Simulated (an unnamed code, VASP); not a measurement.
**One calculation of KIr3, two programs**

```
K Ir
1.0
    -2.80246    2.80246    2.80246
     2.80246   -2.80246    2.80246
     2.80246    2.80246   -2.80246
K Ir
1 3
Direct
  0.00000 0.00000 0.00000
  0.00000 0.50000 0.50000
  0.50000 0.00000 0.50000
  0.50000 0.50000 0.00000
```

Alike in both runs: task relaxation of cell and atoms; functional PBE; k mesh 4 × 4 × 4; occupations gaussian, width 0.1 eV; no spin polarisation.

|  | VASP | unnamed code |
| --- | --- | --- |
| version | VASP 6.6.1 | unnamed code |
| potentials or method | VASP PAW PBE potentials, release 64 (K_sv, Ir) | scalar-relativistic, plane waves, PAW |
| plane-wave cutoff (eV) | 500 | 420 |
| valence electrons in the cell | 36 | 60 |

The unnamed code gave:

| Property | Result |
| --- | --- |
| gap on the k mesh at the Fermi level, each at its own relaxed structure (eV) | none |
| relaxed volume (Å³/atom) | 19.27 |
| relaxed length of the cell vector where the two differ most in proportion (Å) | 4.643 |

Task: What did VASP give for the same quantities?

Result: gap on the k mesh at the Fermi level, each at its own relaxed structure (eV): none; relaxed volume (Å³/atom): 19.37; relaxed length of the cell vector where the two differ most in proportion (Å): 4.652.

A gap of «none» marks a metal or a gap that the smearing closes. VASP's potentials hold 36 valence electrons a cell and the unnamed code's 60, so a difference there can come from the potentials and not from the codes.

The k mesh is coarse, so the values compare programs but aren't converged. Neither program's run includes spin-orbit coupling.

Time and hardware:

- unnamed code: 9.7 s of wall time on 1 thread of an Arm Neoverse V1, started by `dft run input.yaml --threads 1 --pin off --max-ram 2048MiB --backend cpu --events-out ev --progress --plain --runs-dir out`.

Each time is that of a single run on a host shared with other jobs, which can slow it. The unnamed code's time covers its whole relaxation, of 5 steps. The unnamed code was a development build.
